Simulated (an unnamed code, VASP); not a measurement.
# One calculation of Bi2TeO3, two programs

```
CELL_PARAMETERS angstrom
6.51354 0.00000 0.00000
-3.25677 5.64089 0.00000
0.00000 0.00000 8.68998
ATOMIC_POSITIONS crystal
Bi 0.00000 0.00000 0.16331
Bi 0.00000 0.00000 0.83669
Te 0.00000 0.00000 0.50000
O 0.24284 0.00000 0.00000
O 0.00000 0.24284 0.00000
O 0.75716 0.75716 0.00000
```

Alike in both runs: functional PBE; k mesh 6 × 6 × 4; occupations gaussian, width 0.02 eV; no spin polarisation.

The unnamed code relaxed the structure, and its values are those at the end. VASP's run is a single point on that final structure, the one shown.

|  | VASP | unnamed code |
| --- | --- | --- |
| version | VASP 6.6.1 | unnamed code |
| potentials or method | VASP PAW PBE potentials, release 64 (Bi_d, Te, O) | scalar-relativistic, plane waves, PAW |
| plane-wave cutoff (eV) | 520 | 420 |
| valence electrons in the cell | 54 | 64 |

```csv
,VASP,unnamed code,unnamed code less VASP
gap on the k mesh at the Fermi level (eV),0.98,0.98,-0.003
least direct gap on the mesh (eV),0.98,0.98,-0.003
pressure (GPa),0.1,0.0,-0.07
rms of the force components (eV/Å),0.048,0.001,-0.0465
```

VASP's potentials hold 54 valence electrons a cell and the unnamed code's 64, so a difference there can come from the potentials and not from the codes.

Neither program's run includes spin-orbit coupling.

Run times:

- unnamed code: 5.4 min of wall time on 1 thread of an Arm Neoverse V2, started by `dft run input.yaml --threads 1 --pin off --max-ram 2560MiB --backend cpu --events-out ev --progress --plain --runs-dir out`.

Each time is that of a single run on a shared host, so it is rough. The unnamed code's time covers its whole relaxation, of 18 steps. The unnamed code was a development build.
